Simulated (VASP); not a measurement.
Mn2ZnAs2, 5 atoms in the cell. The typed cell holds 5 atoms: a = 4.126 Å, b = 4.126 Å, c = 6.615 Å, α = 90.00°, β = 90.00°, γ = 120.00°. 

| Item | Value |
| --- | --- |
| Program | VASP 6.6.1 |
| Task | single point |
| Functional | PBE |
| Potentials or basis | VASP PAW PBE potentials, release 64 (Mn_pv, As, Zn) |
| Cutoff | 520 eV |
| k mesh | 9 × 9 × 5 |
| Occupations | fermi-dirac, width 0.0768 eV |
| Spin | no spin polarisation |
| Dipole correction | no |
| Further INCAR settings | ALGO = Normal; EDIFF = 1e-06; NBANDS = 32 |

Potentials or basis: VASP PAW PBE potentials, release 64 (Mn_pv, As, Zn).

Command:

```bash
$ cat potpaw_PBE.64/Mn_pv/POTCAR potpaw_PBE.64/As/POTCAR potpaw_PBE.64/Zn/POTCAR > POTCAR
$ mpirun -np 1 vasp_std > vasp.out
```

Hardware: 1 thread of Intel(R) Xeon(R) Platinum 8559C (Emerald Rapids) (shared host).

Estimate the wall time of this run.

It took 3.5 min on 1 thread of Intel(R) Xeon(R) Platinum 8559C (Emerald Rapids), on a shared host, peak memory 0.47 GiB. Counts: scf iterations 15, k points 115.
